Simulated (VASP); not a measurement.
# Cu (P-1) in VASP: relaxation of cell and atoms with r2SCAN

Aim: the relaxation of cell and atoms of Cu with r2SCAN.

Program: VASP 6.6.1. These are calculated values, not measurements. Logs are shortened: lines on timing, memory, paths and dates and some standing lists are left out, and cuts for length are marked.

## (1) The cell of the first run

The typed cell holds 2 atoms: a = 4.160 Å, b = 4.160 Å, c = 2.477 Å, α = 90.00°, β = 90.00°, γ = 145.92°.

## (2) Relaxation of cell and atoms, r2SCAN

Input file POSCAR:

```
Cu
1.0
    1.2192992035     -3.9775942642      0.0000000000
    1.2192992035      3.9775942642      0.0000000000
    0.0000000000      0.0000000000      2.4770877153
Cu
2
Direct
    0.1942620873      0.9432311966      0.2818217170
    0.8057379127      0.0567688034      0.7181782830
```

Input file INCAR.step1:

```
SYSTEM = Cu
PREC = Accurate
ENCUT = 600
ISMEAR = 0
SIGMA = 0.15
LREAL = .FALSE.
LASPH = .TRUE.
NELM = 80
GGA = PE
ALGO = Normal
EDIFF = 1E-4
LWAVE = .TRUE.
LCHARG = .FALSE.
KPAR = 4
```

Input file INCAR.step2:

```
SYSTEM = Cu
PREC = Accurate
ENCUT = 600
EDIFF = 1E-6
ISMEAR = 0
SIGMA = 0.15
LREAL = .FALSE.
LASPH = .TRUE.
NELM = 80
ALGO = Normal
ISIF = 3
LWAVE = .FALSE.
LCHARG = .FALSE.
METAGGA = R2SCAN
LMIXTAU = .TRUE.
IBRION = 2
NSW = 100
EDIFFG = -0.01
ISTART = 1
KPAR = 4
```

Input file KPOINTS:

```
regular mesh
0
G
  14 14 14
  0 0 0
```

Potentials or basis: VASP PAW PBE potentials, release 64 (Cu).

Launch:

```
> cat potpaw_PBE.64/Cu/POTCAR > POTCAR
> cp INCAR.step1 INCAR
> mpirun -np 4 vasp_std > vasp.out
> cp INCAR.step2 INCAR
> mpirun -np 4 vasp_std > vasp.out
```

OUTCAR:

```text
SYSTEM = Cu
   PREC = Accurate
   ENCUT = 600
   EDIFF = 1E-6
   ISMEAR = 0
   LREAL = .FALSE.
   LASPH = .TRUE.
   NELM = 80
   ISIF = 3
   METAGGA = R2SCAN
   IBRION = 2
   NSW = 100
   EDIFFG = -0.01
   ISTART = 1

 ion  position               nearest neighbor table
   1  0.194  0.943  0.282-   2 2.30   2 2.42   2 2.46   2 2.58   2 2.74
   2  0.806  0.057  0.718-   1 2.30   1 2.42   1 2.46   1 2.58   1 2.74

  LATTYP: Found a base centered orthorhombic cell.
 ALAT       =     2.4385984070
 B/A-ratio  =     3.2621970496
 C/A-ratio  =     1.0157833730

  Lattice vectors:

 A1 = (   1.2192992035,  -3.9775942642,   0.0000000000)
 A2 = (   1.2192992035,   3.9775942642,   0.0000000000)
 A3 = (   0.0000000000,   0.0000000000,   2.4770877153)

Analysis of symmetry for initial positions (statically):
=====================================================================
 Subroutine PRICEL returns:
 Original cell was already a primitive cell.

 Routine SETGRP: Setting up the symmetry group for a
 base centered orthorhombic supercell.

 Subroutine GETGRP returns: Found  2 space group operations
 (whereof  2 operations were pure point group operations)
 out of a pool of  8 trial point group operations.

The static configuration has the point symmetry S_2 .

Analysis of symmetry for dynamics (positions and initial velocities):
=====================================================================
 Subroutine PRICEL returns:
 Original cell was already a primitive cell.

 Routine SETGRP: Setting up the symmetry group for a
 base centered orthorhombic supercell.

 Subroutine GETGRP returns: Found  2 space group operations
 (whereof  2 operations were pure point group operations)
 out of a pool of  8 trial point group operations.

The dynamic configuration has the point symmetry S_2 .

 Subroutine INISYM returns: Found  2 space group operations
 (whereof  2 operations are pure point group operations),
 and found     1 'primitive' translations

----------------------------------------------------------------------------------------

                                     Primitive cell

  volume of cell :      24.0271

  direct lattice vectors                    reciprocal lattice vectors
     1.219299204 -3.977594264  0.000000000     0.410071620 -0.125704123  0.000000000
     1.219299204  3.977594264  0.000000000     0.410071620  0.125704123  0.000000000
     0.000000000  0.000000000  2.477087715     0.000000000  0.000000000  0.403699875

  length of vectors
     4.160282043  4.160282043  2.477087715     0.428905888  0.428905888  0.403699875

  position of ions in fractional coordinates (direct lattice)
     0.194262087  0.943231197  0.281821717
     0.805737913  0.056768803  0.718178283

  ion indices of the primitive-cell ions
   primitive index   ion index
                 1           1
                 2           2

----------------------------------------------------------------------------------------

 KPOINTS: regular mesh

Automatic generation of k-mesh.
 Grid dimensions read from file:
 generate k-points for:   14   14   14

 Generating k-lattice:

  Cartesian coordinates                     Fractional coordinates (reciprocal lattice)
     0.029290830 -0.008978866  0.000000000     0.071428571  0.000000000  0.000000000
     0.029290830  0.008978866  0.000000000     0.000000000  0.071428571  0.000000000
     0.000000000  0.000000000  0.028835705     0.000000000  0.000000000  0.071428571

  Length of vectors
     0.030636135  0.030636135  0.028835705

  Shift w.r.t. Gamma in fractional coordinates (k-lattice)
     0.000000000  0.000000000  0.000000000

 Subroutine IBZKPT returns following result:
 ===========================================

 Found   1376 irreducible k-points:

 Following reciprocal coordinates:
            Coordinates               Weight
  0.000000  0.000000  0.000000      1.000000
  0.071429  0.000000  0.000000      2.000000
  0.000000  0.071429  0.000000      2.000000
  0.142857 -0.000000  0.000000      2.000000
 -0.000000  0.142857  0.000000      2.000000
  0.214286  0.000000  0.000000      2.000000
[... 16 lines left out ...]
  0.357143  0.071429  0.000000      2.000000
  0.071429  0.357143  0.000000      2.000000
 [... further k-points ...]
   k-points           NKPTS =   1376   k-points in BZ     NKDIM =   1376   number of bands    NBANDS=     15
   number of dos      NEDOS =    301   number of ions     NIONS =      2
   total plane-waves  NPLWV =  25920
   dimension x,y,z NGX =    36 NGY =   36 NGZ =   20
   dimension x,y,z NGXF=    72 NGYF=   72 NGZF=   40
   ions per type =               2
   NGX,Y,Z   is equivalent  to a cutoff of  14.39, 14.39, 13.42 a.u.
   NGXF,Y,Z  is equivalent  to a cutoff of  28.77, 28.77, 26.85 a.u.
 SYSTEM =  Cu
   PREC   = accura    normal or accurate (medium, high low for compatibility)
   ISTART =      1    job   : 0-new  1-cont  2-samecut
   ICHARG =      0    charge: 1-file 2-atom 10-const
   ISPIN  =      1    spin polarized calculation?
   LNONCOLLINEAR =      F non collinear calculations
   LSORBIT =      F    spin-orbit coupling
   LASPH  =      T    aspherical Exc in radial PAW
   ENCUT  =  600.0 eV  44.10 Ry    6.64 a.u.   8.31  8.31  4.95*2*pi/ulx,y,z
   NELM   =     80;   NELMIN=  2; NELMDL=  0     # of ELM steps
   EDIFF  = 0.1E-05   stopping-criterion for ELM
   LREAL  =      F    real-space projection
   EDIFFG = -.1E-01   stopping-criterion for IOM
   NSW    =    100    number of steps for IOM
   IBRION =      2    ionic relax: 0-MD 1-quasi-New 2-CG
   NFREE  =      1    steps in history (QN), initial steepest desc. (CG)
   ISIF   =      3    stress and relaxation
   ISYM   =      2    0-nonsym 1-usesym 2-fastsym
   POTIM  = 0.5000    time-step for ionic-motion
   TEBEG  =    0.0;   TEEND  =   0.0 temperature during run
   PSTRESS=    0.0 pullay stress
   NELECT =      22.0000    total number of electrons
   NUPDOWN=      -1.0000    fix difference up-down
   EMIN   =  10.00;   EMAX   =-10.00  energy-range for DOS
   EFERMI =   0.00;   METHOD = LEGACY
   ISMEAR =     0;   SIGMA  =   0.15  broadening in eV -4-tet -1-fermi 0-gaus
   EFERMI_NEDOS =   21; number of points for ismear=-14 and -15
   IALGO  =     38    algorithm
   IMIX   =      4    mixing-type and parameters
     AMIX     =   0.40;   BMIX     =  1.00
     AMIX_MAG =   1.60;   BMIX_MAG =  1.00
  volume/ion in A,a.u.               =      12.01        81.07
  Fermi-wavevector in a.u.,A,eV,Ry     =   1.589699  3.004096 34.383884  2.527144
  Thomas-Fermi vector in A             =   2.688508
   LORBIT       =      0    0 simple, 1 ext, 2 COOP (PROOUT), +10 PAW based schemes
   METAGGA = R2SCAN    functional components
   LHFCALC =     F    Hartree Fock is set to
   AEXX    =    0.0000 exact exchange contribution
   IVDW    =     0    specifies the selected vdW correction
   LEPSILON=     F    determine dielectric tensor
   LRPA    =     F    only Hartree local field effects (RPA)
 conjugate gradient relaxation of ions
 non-spin polarized calculation
 Gauss-broadening in eV      SIGMA  =   0.15
  energy-cutoff  :      600.00
  volume of cell :       24.03
 maximum number of plane-waves:       814
 NGX is ok and might be reduce to    36

--------------------------------------- Ionic step        1  -------------------------------------------

 number of electron      22.0000003 magnetization

 Free energy of the ion-electron system (eV)
  ---------------------------------------------------
  ext. energy  EPLUGINS =         0.00000000
  ---------------------------------------------------
  free energy    TOTEN  =       -21.24011816 eV

  energy without entropy =      -21.23391792  energy(sigma->0) =      -21.23701804

------------------------ aborting loop because EDIFF is reached ----------------------------------------

  FORCE on cell =-STRESS in cart. coord.  units (eV):
  Direction    XX          YY          ZZ          XY          YZ          ZX
  --------------------------------------------------------------------------------------
  -------------------------------------------------------------------------------------
  Total       -0.2438928      0.9267347      0.2803467     -1.2028483      0.2183290     -0.0006807
  in kB      -16.2632538     61.7964997     18.6940696    -80.2082987     14.5586072     -0.0453876
  external PRESSURE =      21.4091052 kB  Pullay stress =       0.0000000 kB
[... 89 lines left out ...]
  FREE ENERGIE OF THE ION-ELECTRON SYSTEM (eV)
  ---------------------------------------------------
  free  energy   TOTEN  =       -21.3592284042 eV

  energy  without entropy=      -21.3524236281  energy(sigma->0) =      -21.35582602

[... ionic steps 4 to 16 ...]

--------------------------------------- Ionic step       17  -------------------------------------------

 number of electron      21.9999991 magnetization

------------------------ aborting loop because EDIFF is reached ----------------------------------------

  FORCE on cell =-STRESS in cart. coord.  units (eV):
  Direction    XX          YY          ZZ          XY          YZ          ZX
  --------------------------------------------------------------------------------------
  -------------------------------------------------------------------------------------
  Total        0.0370926      0.0120818      0.0455722      0.0108518     -0.0001523     -0.0256673
  in kB        2.5902564      0.8436967      3.1824079      0.7578062     -0.0106377     -1.7924006
  external PRESSURE =       2.2054537 kB  Pullay stress =       0.0000000 kB
[... 57 lines left out ...]
  energy  without entropy=      -21.6531405637  energy(sigma->0) =      -21.65582090

--------------------------------------- Ionic step       19  -------------------------------------------

 number of electron      21.9999991 magnetization

 Free energy of the ion-electron system (eV)
  ---------------------------------------------------
  ext. energy  EPLUGINS =         0.00000000
  ---------------------------------------------------
  free energy    TOTEN  =       -21.65858856 eV

  energy without entropy =      -21.65321866  energy(sigma->0) =      -21.65590361

 E-fermi :   7.7519     XC(G=0): -13.9347

 val. band max:        7.7514425380   @ k =   0.2143   0.3571  -0.2143
 cond. band min:       7.7523036812   @ k =  -0.4286  -0.3571   0.4286
 fundamental gap:      0.0008611433
 Fermi energy:         7.7518723035

 k-point     1 :       0.0000    0.0000    0.0000
  band No.  band energies     occupation
      1      -2.1434      2.00000
      2       2.5198      2.00000
      3       3.0145      2.00000
      4       4.5101      2.00000
      5       4.5275      2.00000
      6       4.5369      2.00000
      7       5.3669      2.00000
      8       5.3883      2.00000
      9       5.9582      2.00000
     10       6.1465      2.00000
     11       6.1578      2.00000
     12       9.3704      0.00000
     13      15.4498      0.00000
     14      21.6678      0.00000
     15      21.6960      0.00000
[... 397 lines left out ...]
 k-point    24 :       0.0714    0.3571    0.0000
  band No.  band energies     occupation
      1       2.1449      2.00000
      2       2.5797      2.00000
      3       4.3207      2.00000
      4       4.5133      2.00000
      5       4.5289      2.00000
      6       4.6042      2.00000
      7       5.1045      2.00000
      8       5.2441      2.00000
      9       5.8498      2.00000
     10       5.9762      2.00000
     11       6.1083      2.00000
     12       7.9302      0.09268
     13      11.9752      0.00000
     14      14.0000      0.00000
     15      26.6587      0.00000

 [... further k-points ...]

------------------------ aborting loop because EDIFF is reached ----------------------------------------

  FORCE on cell =-STRESS in cart. coord.  units (eV):
  Direction    XX          YY          ZZ          XY          YZ          ZX
  --------------------------------------------------------------------------------------
  -------------------------------------------------------------------------------------
  Total       -0.0071991     -0.0178764      0.0101266      0.0061228     -0.0004021     -0.0169819
  in kB       -0.5022748     -1.2472258      0.7065277      0.4271813     -0.0280528     -1.1848151
  external PRESSURE =      -0.3476576 kB  Pullay stress =       0.0000000 kB
[... 17 lines left out ...]
  FREE ENERGIE OF THE ION-ELECTRON SYSTEM (eV)
  ---------------------------------------------------
  free  energy   TOTEN  =       -21.6585885584 eV

  energy  without entropy=      -21.6532186551  energy(sigma->0) =      -21.65590361

 reached required accuracy - stopping structural energy minimisation
```

Run time: 1.6 h. Hardware: 4 MPI ranks of AMD EPYC 9R45 (Zen 5), shared host; peak memory 0.62 GiB.

What came out:

- Free energy: -21.6586 eV
- Relaxed volume: 11.48 Å³/atom
- Relaxed cell: a = 4.381 Å, b = 3.573 Å, c = 2.535 Å, α = 89.99°, β = 89.90°, γ = 144.63°
- Space group after relaxing (to 0.1 Å): Fm-3m (No. 225)
- Energy gained by relaxing: 209.2 meV/atom
- Ionic steps: 19
- Pressure after relaxing: 0.0 GPa
- Largest force after relaxing: 0.007 eV/Å
- Band gap on the k mesh: zero (bands 11 and 12 overlap by 8.63 eV)

Forces in eV/Å, atoms in the order of the input:
```
Cu   0.002  0.002  0.007
Cu  -0.002 -0.002 -0.007
```

The path:
| step | energy change (eV) | largest force (eV/Å) | pressure (GPa) | volume (Å³) |
| --- | --- | --- | --- | --- |
| 1 | 0.0000 | 0.8679 | 2.14 | 24.03 |
| 2 | -0.1036 | 0.2519 | -3.33 | 24.56 |
| 3 | -0.1191 | 0.2822 | -5.48 | 24.92 |
| 4 | -0.2026 | 0.5713 | -0.60 | 23.82 |
| 5 | -0.2152 | 0.8368 | 2.91 | 23.27 |
| 6 | -0.2975 | 0.7968 | 1.23 | 23.21 |
| 7 | -0.3214 | 0.8186 | 1.27 | 23.07 |
| 8 | -0.3818 | 0.4181 | -2.34 | 23.43 |
| 9 | -0.3820 | 0.4281 | -2.50 | 23.45 |
| 10 | -0.4070 | 0.3006 | 1.53 | 22.75 |
| 11 | -0.4076 | 0.2523 | 3.23 | 22.55 |
| 12 | -0.4149 | 0.1230 | 0.07 | 22.98 |
| 13 | -0.4165 | 0.0448 | 0.82 | 22.85 |
| 14 | -0.4181 | 0.0328 | -0.62 | 23.05 |
| 15 | -0.4181 | 0.0325 | -0.39 | 23.03 |
| 16 | -0.4184 | 0.0164 | 0.09 | 22.95 |
| 17 | -0.4184 | 0.0146 | 0.22 | 22.94 |
| 18 | -0.4184 | 0.0159 | 0.11 | 22.95 |
| 19 | -0.4185 | 0.0071 | -0.03 | 22.96 |

Final structure:
```cif
data_structure
_symmetry_space_group_name_H-M 'P 1'
_symmetry_Int_Tables_number 1
_cell_length_a 4.3807
_cell_length_b 3.5727
_cell_length_c 2.5346
_cell_angle_alpha 89.987
_cell_angle_beta 89.900
_cell_angle_gamma 144.627
_cell_volume 22.96
loop_
_atom_site_label
_atom_site_type_symbol
_atom_site_fract_x
_atom_site_fract_y
_atom_site_fract_z
_atom_site_occupancy
Cu1 Cu 0.24994 0.99990 0.24958 1
Cu2 Cu 0.75006 0.00010 0.75042 1
```

Caveat: the PAW data sets were made with another functional, which shifts forces and pressure a little.
